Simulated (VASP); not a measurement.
A run of VASP 6.6.1 is set up as follows.

The input INCAR:

```
PREC = Accurate ; ENCUT = 520
EDIFF = 1E-6 ; ISMEAR = 0
SIGMA = 0.01 ; LREAL = F
LASPH = T ; NELM = 150
ALGO = Normal ; ISIF = 2
LWAVE = F ; LCHARG = F
MAGMOM = 0 0 0 0 0 0 0 0 0 0 0 0 ; LORBIT = 11
LSORBIT = T ; GGA_COMPAT = F
LORBMOM = T ; GGA = PE
NBANDS = 50
```

File KPOINTS:

```
Automatic mesh
0
Gamma
  1 1 1
```

File POSCAR:

```
BiF3
1.0
   11.6500000000      0.0000000000      0.0000000000
    0.0000000000     12.0600000000      0.0000000000
    0.0000000000      0.0000000000     10.0100000000
Bi F
1 3
Direct
    0.4621261800      0.5000597000      0.5507812200
    0.6138437800      0.5000605300      0.4495504500
    0.3862660900      0.6269842500      0.4495504500
    0.3862678100      0.3731343300      0.4495504500
```

Potentials or basis: VASP PAW PBE potentials, release 64 (Bi_d, F).

The run is started by

```sh
$ cat potpaw_PBE.64/Bi_d/POTCAR potpaw_PBE.64/F/POTCAR > POTCAR
$ mpirun -np 1 vasp_ncl > vasp.out
```

Question: What does it give for the net moment?

Answer: 0.00 μB per cell.

Question: What does it give for the largest force?

Answer: 0.197 eV/Å.

Forces in eV/Å, atoms in the order of the input:
```
Bi  -0.006  0.000 -0.085
F   -0.189  0.000  0.027
F    0.098 -0.169  0.029
F    0.098  0.169  0.029
```

Time and hardware: the PBE single point with spin-orbit coupling behind this (4 atoms in its input) took 12 min of wall time on one MPI rank of Intel Xeon Platinum 8259CL (Skylake/Cascade Lake). The host was shared with other jobs.
